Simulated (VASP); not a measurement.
# ZnCdSe4S2 (P3m1) in VASP: notebook

The runs below take ZnCdSe4S2 through single point, with PBE.

Program: VASP 6.6.1. These are calculated values, not measurements. Logs are shortened: lines on timing, memory, paths and dates and some standing lists are left out, and cuts for length are marked.

## 1. The cell of the first run

Symmetry: P3m1, No. 156, trigonal system. Conventional cell: a = 6.411 Å, b = 6.411 Å, c = 7.799 Å, α = 90.00°, β = 90.00°, γ = 120.00°. Zn (site symmetry 3m) has 3 Se at 2.53 Å and 1 S at 2.70 Å within 3.3 Å. Within 4.3 Å of Cd (site symmetry 3m) lie 3 Se at 3.25 Å and 6 S at 3.75 to 3.99 Å. Within 3.3 Å of Se (site symmetry m) lie 1 S at 2.52 Å and 1 Zn at 2.53 Å and 2 Se at 2.72 Å and 1 Cd at 3.25 Å. Se (site symmetry 3m) has 1 S at 2.11 Å within 2.8 Å. S (site symmetry 3m) has 1 Se at 2.11 Å within 2.8 Å. Within 3.3 Å of S (site symmetry 3m) lie 3 Se at 2.52 Å and 1 Zn at 2.70 Å.

The cell was generated, and may not be a known phase.

## 2. Single point, PBE

File INCAR:

```
SYSTEM = ZnCdSe4S2
PREC = Accurate
ENCUT = 500
EDIFF = 1E-6
ISMEAR = 0
SIGMA = 0.2
LREAL = .False.
LASPH = .True.
NELM = 120
ALGO = Normal
ISIF = 2
LWAVE = .False.
LCHARG = .True.
GGA = PE
LELF = .True.
LVHAR = .True.
NBANDS = 40
GGA_COMPAT = .False.
```

File KPOINTS:

```
Automatic mesh
0
Gamma
  3 3 2
  0 0 0
```

File POSCAR:

```
ZnCdSe4S2
1.0
    6.4113820446      0.0000000000      0.0000000000
   -3.2056910223      5.5524197240      0.0000000000
    0.0000000000      0.0000000000      7.7988768779
Zn Cd Se S
1 1 4 2
Direct
    0.0000000000      0.0000000000      0.8182450757
    0.3333333333      0.6666666667      0.3569831167
    0.1917519620      0.8082480380      0.9929274578
    0.1917519620      0.3835039239      0.9929274578
    0.6164960761      0.8082480380      0.9929274578
    0.6666666667      0.3333333333      0.7008961087
    0.6666666667      0.3333333333      0.4307895537
    0.0000000000      0.0000000000      0.1648751218
```

Potentials or basis: VASP PAW PBE potentials, release 64 (Zn, Cd, Se, S).

The run is started by

```bash
$ cat potpaw_PBE.64/Zn/POTCAR potpaw_PBE.64/Cd/POTCAR potpaw_PBE.64/Se/POTCAR potpaw_PBE.64/S/POTCAR > POTCAR
$ mpirun -np 1 vasp_std > vasp.out
```

OUTCAR:

```text
SYSTEM = ZnCdSe4S2
   PREC = Accurate
   ENCUT = 500
   EDIFF = 1E-6
   ISMEAR = 0
   LREAL = .False.
   LASPH = .True.
   NELM = 120
   ISIF = 2
   GGA = PE

 ion  position               nearest neighbor table
   1  0.000  0.000  0.818-   5 2.53   4 2.53   3 2.53   8 2.70
   2  0.333  0.667  0.357-   3 3.25   5 3.25   4 3.25
   3  0.192  0.808  0.993-   8 2.52   1 2.53   5 2.72   4 2.72   2 3.25
   4  0.192  0.384  0.993-   8 2.52   1 2.53   5 2.72   3 2.72   2 3.25
   5  0.616  0.808  0.993-   8 2.52   1 2.53   3 2.72   4 2.72   2 3.25
   6  0.667  0.333  0.701-   7 2.11
   7  0.667  0.333  0.431-   6 2.11
   8  0.000  0.000  0.165-   5 2.52   4 2.52   3 2.52   1 2.70

  LATTYP: Found a hexagonal cell.
 ALAT       =     6.4113820446
 C/A-ratio  =     1.2164111924

  Lattice vectors:

 A1 = (   6.4113820446,   0.0000000000,   0.0000000000)
 A2 = (  -3.2056910223,   5.5524197240,   0.0000000000)
 A3 = (   0.0000000000,   0.0000000000,   7.7988768779)

Analysis of symmetry for initial positions (statically):
=====================================================================
 Subroutine PRICEL returns:
 Original cell was already a primitive cell.

 Routine SETGRP: Setting up the symmetry group for a
 hexagonal supercell.

 Subroutine GETGRP returns: Found  6 space group operations
 (whereof  6 operations were pure point group operations)
 out of a pool of 24 trial point group operations.

The static configuration has the point symmetry C_3v.

Analysis of symmetry for dynamics (positions and initial velocities):
=====================================================================
 Subroutine PRICEL returns:
 Original cell was already a primitive cell.

 Routine SETGRP: Setting up the symmetry group for a
 hexagonal supercell.

 Subroutine GETGRP returns: Found  6 space group operations
 (whereof  6 operations were pure point group operations)
 out of a pool of 24 trial point group operations.

The dynamic configuration has the point symmetry C_3v.

 Subroutine INISYM returns: Found  6 space group operations
 (whereof  6 operations are pure point group operations),
 and found     1 'primitive' translations

----------------------------------------------------------------------------------------

                                     Primitive cell

  volume of cell :     277.6298

  direct lattice vectors                    reciprocal lattice vectors
     6.411382045  0.000000000  0.000000000     0.155972611  0.090050829  0.000000000
    -3.205691022  5.552419724  0.000000000     0.000000000  0.180101658  0.000000000
     0.000000000  0.000000000  7.798876878     0.000000000  0.000000000  0.128223591

  length of vectors
     6.411382045  6.411382045  7.798876878     0.180101658  0.180101658  0.128223591

  position of ions in fractional coordinates (direct lattice)
     0.000000000  0.000000000  0.818245076
     0.333333333  0.666666667  0.356983117
     0.191751962  0.808248038  0.992927458
     0.191751962  0.383503924  0.992927458
     0.616496076  0.808248038  0.992927458
     0.666666667  0.333333333  0.700896109
     0.666666667  0.333333333  0.430789554
     0.000000000  0.000000000  0.164875122

  ion indices of the primitive-cell ions
   primitive index   ion index
                 1           1
                 2           2
                 3           3
                 4           4
                 5           5
                 6           6
                 7           7
                 8           8

----------------------------------------------------------------------------------------

 KPOINTS: Automatic mesh

Automatic generation of k-mesh.
 Grid dimensions read from file:
 generate k-points for:    3    3    2

 Generating k-lattice:

  Cartesian coordinates                     Fractional coordinates (reciprocal lattice)
     0.051990870  0.030016943  0.000000000     0.333333333  0.000000000  0.000000000
     0.000000000  0.060033886  0.000000000     0.000000000  0.333333333  0.000000000
     0.000000000  0.000000000  0.064111796     0.000000000  0.000000000  0.500000000

  Length of vectors
     0.060033886  0.060033886  0.064111796

  Shift w.r.t. Gamma in fractional coordinates (k-lattice)
     0.000000000  0.000000000  0.000000000

 Subroutine IBZKPT returns following result:
 ===========================================

 Found      6 irreducible k-points:

 Following reciprocal coordinates:
            Coordinates               Weight
  0.000000  0.000000  0.000000      1.000000
  0.333333  0.000000  0.000000      6.000000
  0.333333  0.333333  0.000000      2.000000
  0.000000  0.000000  0.500000      1.000000
  0.333333  0.000000  0.500000      6.000000
  0.333333  0.333333  0.500000      2.000000
   k-points           NKPTS =      6   k-points in BZ     NKDIM =      6   number of bands    NBANDS=     40
   number of dos      NEDOS =    301   number of ions     NIONS =      8
   total plane-waves  NPLWV = 138240
   dimension x,y,z NGX =    48 NGY =   48 NGZ =   60
   dimension x,y,z NGXF=    96 NGYF=   96 NGZF=  120
   ions per type =               1   1   4   2
   NGX,Y,Z   is equivalent  to a cutoff of  12.45, 12.45, 12.79 a.u.
   NGXF,Y,Z  is equivalent  to a cutoff of  24.89, 24.89, 25.58 a.u.
 SYSTEM =  ZnCdSe4S2
   PREC   = accura    normal or accurate (medium, high low for compatibility)
   ISTART =      0    job   : 0-new  1-cont  2-samecut
   ICHARG =      2    charge: 1-file 2-atom 10-const
   ISPIN  =      1    spin polarized calculation?
   LNONCOLLINEAR =      F non collinear calculations
   LSORBIT =      F    spin-orbit coupling
   LASPH  =      T    aspherical Exc in radial PAW
   ENCUT  =  500.0 eV  36.75 Ry    6.06 a.u.  11.69 11.69 14.22*2*pi/ulx,y,z
   NELM   =    120;   NELMIN=  2; NELMDL= -5     # of ELM steps
   EDIFF  = 0.1E-05   stopping-criterion for ELM
   LREAL  =      F    real-space projection
   EDIFFG = 0.1E-04   stopping-criterion for IOM
   NSW    =      0    number of steps for IOM
   IBRION =     -1    ionic relax: 0-MD 1-quasi-New 2-CG
   NFREE  =      0    steps in history (QN), initial steepest desc. (CG)
   ISIF   =      2    stress and relaxation
   ISYM   =      2    0-nonsym 1-usesym 2-fastsym
   POTIM  = 0.5000    time-step for ionic-motion
   TEBEG  =    0.0;   TEEND  =   0.0 temperature during run
   PSTRESS=    0.0 pullay stress
   NELECT =      60.0000    total number of electrons
   NUPDOWN=      -1.0000    fix difference up-down
   EMIN   =  10.00;   EMAX   =-10.00  energy-range for DOS
   EFERMI =   0.00;   METHOD = LEGACY
   ISMEAR =     0;   SIGMA  =   0.20  broadening in eV -4-tet -1-fermi 0-gaus
   EFERMI_NEDOS =   21; number of points for ismear=-14 and -15
   IALGO  =     38    algorithm
   IMIX   =      4    mixing-type and parameters
     AMIX     =   0.40;   BMIX     =  1.00
     AMIX_MAG =   1.60;   BMIX_MAG =  1.00
  volume/ion in A,a.u.               =      34.70       234.19
  Fermi-wavevector in a.u.,A,eV,Ry     =   0.982434  1.856530 13.132016  0.965176
  Thomas-Fermi vector in A             =   2.113516
   LORBIT       =      0    0 simple, 1 ext, 2 COOP (PROOUT), +10 PAW based schemes
   GGA     = PE    functional components
   LHFCALC =     F    Hartree Fock is set to
   AEXX    =    0.0000 exact exchange contribution
   IVDW    =     0    specifies the selected vdW correction
   LEPSILON=     F    determine dielectric tensor
   LRPA    =     F    only Hartree local field effects (RPA)
 non-spin polarized calculation
 Gauss-broadening in eV      SIGMA  =   0.20
  energy-cutoff  :      500.00
  volume of cell :      277.63
 maximum number of plane-waves:      7067
 NGX is ok and might be reduce to    48

 number of electron      60.0000005 magnetization

 Free energy of the ion-electron system (eV)
  ---------------------------------------------------
  ext. energy  EPLUGINS =         0.00000000
  ---------------------------------------------------
  free energy    TOTEN  =       -20.46905616 eV

  energy without entropy =      -20.27506571  energy(sigma->0) =      -20.37206093

 E-fermi :   0.6058     XC(G=0):  -7.5226

 val. band max:        0.5903726530   @ k =   0.3333   0.0000   0.5000
 cond. band min:       0.6233993281   @ k =   0.0000   0.0000   0.5000
 fundamental gap:      0.0330266751
 Fermi energy:         0.6057726963

 k-point     1 :       0.0000    0.0000    0.0000
  band No.  band energies     occupation
      1     -14.7229      2.00000
      2     -13.8583      2.00000
      3     -12.0545      2.00000
      4     -12.0545      2.00000
      5     -11.7835      2.00000
      6      -9.7419      2.00000
[... 32 lines left out ...]
     39       4.2680      0.00000
     40       5.6310      0.00000

 k-point     2 :       0.3333    0.0000    0.0000
  band No.  band energies     occupation
      1     -14.4236      2.00000
      2     -13.8621      2.00000
      3     -13.2374      2.00000
      4     -12.0729      2.00000
      5     -10.7815      2.00000
      6      -9.7356      2.00000
[... 32 lines left out ...]
     39       5.2057      0.00000
     40       5.8005      0.00000

 k-point     3 :       0.3333    0.3333    0.0000
  band No.  band energies     occupation
      1     -13.9781      2.00000
      2     -13.8743      2.00000
      3     -13.8670      2.00000
      4     -12.0924      2.00000
      5     -10.5071      2.00000
      6      -9.7414      2.00000
[... 32 lines left out ...]
     39       5.5383      0.00000
     40       6.2159      0.00000

 k-point     4 :       0.0000    0.0000    0.5000
  band No.  band energies     occupation
      1     -14.7187      2.00000
      2     -13.8658      2.00000
      3     -12.0546      2.00000
      4     -12.0546      2.00000
      5     -11.7779      2.00000
      6      -9.7419      2.00000
[... 32 lines left out ...]
     39       4.6959      0.00000
     40       5.3569      0.00000

 k-point     5 :       0.3333    0.0000    0.5000
  band No.  band energies     occupation
      1     -14.4204      2.00000
      2     -13.8651      2.00000
      3     -13.2379      2.00000
      4     -12.0729      2.00000
      5     -10.7788      2.00000
      6      -9.7418      2.00000
[... 32 lines left out ...]
     39       5.0098      0.00000
     40       5.7705      0.00000

 k-point     6 :       0.3333    0.3333    0.5000
  band No.  band energies     occupation
      1     -13.9777      2.00000
      2     -13.8739      2.00000
      3     -13.8656      2.00000
      4     -12.0957      2.00000
      5     -10.5087      2.00000
      6      -9.7433      2.00000
[... 32 lines left out ...]
     39       5.2218      0.00000
     40       5.7664      0.00000

------------------------ aborting loop because EDIFF is reached ----------------------------------------

  FORCE on cell =-STRESS in cart. coord.  units (eV):
  Direction    XX          YY          ZZ          XY          YZ          ZX
  --------------------------------------------------------------------------------------
  -------------------------------------------------------------------------------------
  Total       -0.6345138     -0.6345138     -0.1288949      0.0000000     -0.0000000      0.0000000
  in kB       -3.6617246     -3.6617246     -0.7438414      0.0000000     -0.0000000      0.0000000
  external PRESSURE =      -2.6890969 kB  Pullay stress =       0.0000000 kB

 VOLUME and BASIS-vectors are now :
 -----------------------------------------------------------------------------
  energy-cutoff  :      500.00
  volume of cell :      277.63
      direct lattice vectors                 reciprocal lattice vectors
     6.411382045  0.000000000  0.000000000     0.155972611  0.090050829  0.000000000
    -3.205691022  5.552419724  0.000000000     0.000000000  0.180101658  0.000000000
     0.000000000  0.000000000  7.798876878     0.000000000  0.000000000  0.128223591

 POSITION                                       TOTAL-FORCE (eV/Angst)
 -----------------------------------------------------------------------------------
      0.00000      0.00000      6.38139         0.000000     -0.000000     -0.033700
     -0.00000      3.70161      2.78407         0.000000      0.000000      0.012463
     -1.36160      4.48773      7.74372         0.047771     -0.027581      0.014743
      0.00000      2.12937      7.74372        -0.000000      0.055161      0.014743
      1.36160      4.48773      7.74372        -0.047771     -0.027581      0.014743
      3.20569      1.85081      5.46620         0.000000      0.000000      0.008362
      3.20569      1.85081      3.35967         0.000000      0.000000      0.011679
      0.00000      0.00000      1.28584        -0.000000      0.000000     -0.043032
 -----------------------------------------------------------------------------------
    total drift:                               -0.000000     -0.000000     -0.000083

  FREE ENERGIE OF THE ION-ELECTRON SYSTEM (eV)
  ---------------------------------------------------
  free  energy   TOTEN  =       -20.4690561594 eV

  energy  without entropy=      -20.2750657050  energy(sigma->0) =      -20.37206093
```

Wall time 2.2 min (1 thread of Intel Xeon 8481C, shared host); peak memory 0.41 GiB.

Results:

| Quantity | Value |
| --- | --- |
| Free energy | -20.4691 eV |
| Pressure | -0.3 GPa |
| Largest force | 0.057 eV/Å |
| Band gap on the k mesh | zero (bands 30 and 31 overlap by 0.10 eV) |

Forces on the atoms (eV/Å):
```
Zn   0.000  0.000 -0.034
Cd   0.000  0.000  0.012
Se   0.048 -0.028  0.015
Se   0.000  0.055  0.015
Se  -0.048 -0.028  0.015
Se   0.000  0.000  0.008
S    0.000  0.000  0.012
S    0.000  0.000 -0.043
```

Caveat: the k points lie up to 0.40 Å⁻¹ apart; semilocal functionals underestimate gaps, and a narrow one can read as zero.

## 3. Single point, PBE

This run uses another cell than the first one, of 23.69 Å³/atom.

File INCAR:

```
SYSTEM = ZnCdSe4S2
  ALGO = Normal
  EDIFF = 1E-6
  ENCUT = 500
  GGA = PE
  GGA_COMPAT = .FALSE.
  ISIF = 2
  ISMEAR = 0
  LASPH = .TRUE.
  LCHARG = .FALSE.
  LREAL = .FALSE.
  LWAVE = .FALSE.
  NBANDS = 40
  NELM = 120
  PREC = Accurate
  SIGMA = 0.2
```

File KPOINTS:

```
k-points
0
G
  5 5 2
  0 0 0
```

File POSCAR:

```
ZnCdSe4S2
1.0
    4.1819594223      0.0000000000      0.0000000000
   -2.0909797112      3.6216830973      0.0000000000
    0.0000000000      0.0000000000     12.5153524228
Zn Cd Se S
1 1 4 2
Direct
    0.3333333333      0.6666666667      0.2581013912
    0.0000000000      0.0000000000      0.0024342615
    0.6666666667      0.3333333333      0.9114848836
    0.0000000000      0.0000000000      0.6492066829
    0.3333333333      0.6666666667      0.7453096839
    0.6666666667      0.3333333333      0.5162841566
    0.3333333333      0.6666666667      0.4486808658
    0.0000000000      0.0000000000      0.2084980744
```

Potentials or basis: VASP PAW PBE potentials, release 64 (Zn, Cd, Se, S).

The run is started by

```bash
$ cat potpaw_PBE.64/Zn/POTCAR potpaw_PBE.64/Cd/POTCAR potpaw_PBE.64/Se/POTCAR potpaw_PBE.64/S/POTCAR > POTCAR
$ mpirun -np 1 vasp_std > vasp.out
```

It took 94 s on 1 thread of Intel Xeon 8481C, shared host; peak memory 0.31 GiB.

It converged, with:

```yaml
Free_energy: -24.7047 eV
Pressure: 0.0 GPa
Largest_force: 0.067 eV/Å
Band_gap_on_the_k_mesh: zero (bands 30 and 31 overlap by 0.95 eV)
```

Forces in eV/Å, atoms in the order of the input:
```
Zn   0.000  0.000 -0.023
Cd   0.000  0.000 -0.044
Se   0.000  0.000 -0.022
Se   0.000  0.000  0.061
Se   0.000  0.000 -0.034
Se   0.000  0.000 -0.022
S    0.000  0.000  0.016
S    0.000  0.000  0.067
```

Stress tensor (GPa, compression positive):
```
-0.04  0.00  0.00
 0.00 -0.04  0.00
 0.00  0.00  0.06
```

Levels at points of the mesh, in eV from the Fermi level:
| k point | band 26 | band 27 | band 28 | band 29 | band 30 | band 31 | band 32 | band 33 | band 34 | band 35 |
| --- | --- | --- | --- | --- | --- | --- | --- | --- | --- | --- |
| (0.00, 0.00, 0.00) | -1.92 | -1.53 | -1.53 | -1.29 | -0.73 | -0.73 | -0.51 | 0.73 | 0.80 | 0.80 |
| (0.00, 0.00, 0.50) | -2.04 | -1.58 | -1.58 | -1.21 | -0.71 | -0.67 | -0.67 | 0.76 | 0.76 | 0.78 |

The gap in the log of VASP goes by the Fermi energy; the results here count the filled bands.